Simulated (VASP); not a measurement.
Runs of VASP 6.6.1 on CaO. The structure is that of space group Fm-3m (No. 225), or close to it. The cells are those of the table. 

| cell | k mesh | smearing | gap on the mesh (eV) | pressure (GPa) |
| --- | --- | --- | --- | --- |
| a = 3.321 Å, angles 60.0°, 2 atoms | 8 × 8 × 8 | gaussian 0.02 eV | (c) | 9.5 |
| a = 3.403 Å, angles 60.0°, 2 atoms | 6 × 6 × 6 | gaussian 0.1 eV | 4.19 | -0.4 |
| a = 3.424 Å, angles 60.0°, 2 atoms | 8 × 8 × 8 | gaussian 0.02 eV | 4.20 | (b) |
| a = 3.489 Å, angles 60.0°, 2 atoms | 8 × 8 × 8 | gaussian 0.02 eV | 4.20 | -7.8 |
| a = 3.286 Å, angles 60.0°, 2 atoms | 8 × 8 × 8 | gaussian 0.02 eV | (a) | 14.9 |

Alike in all rows: task single point; level r2SCAN; potentials or basis VASP PAW PBE potentials, release 64 (Ca_sv, O); no spin polarisation; cutoff (eV) 660.

Fill in the values left out.

(a) 4.14; (b) -2.5; (c) 4.16.

Caveats: the PAW data sets were made with another functional, which shifts forces and pressure a little; the cell stands under pressure (at least some runs); the cell stands under tension (at least some runs).

A k mesh can miss the band edges.

Cost: 5 timed runs behind this (r2SCAN single point; inputs of 2 atoms) took 25 to 51 s of wall time each (median 43 s), on one MPI rank of Intel Xeon 8481C. Launch command: `mpirun -np 1 vasp_std > vasp.out`. The hosts were shared, so the times are rough.
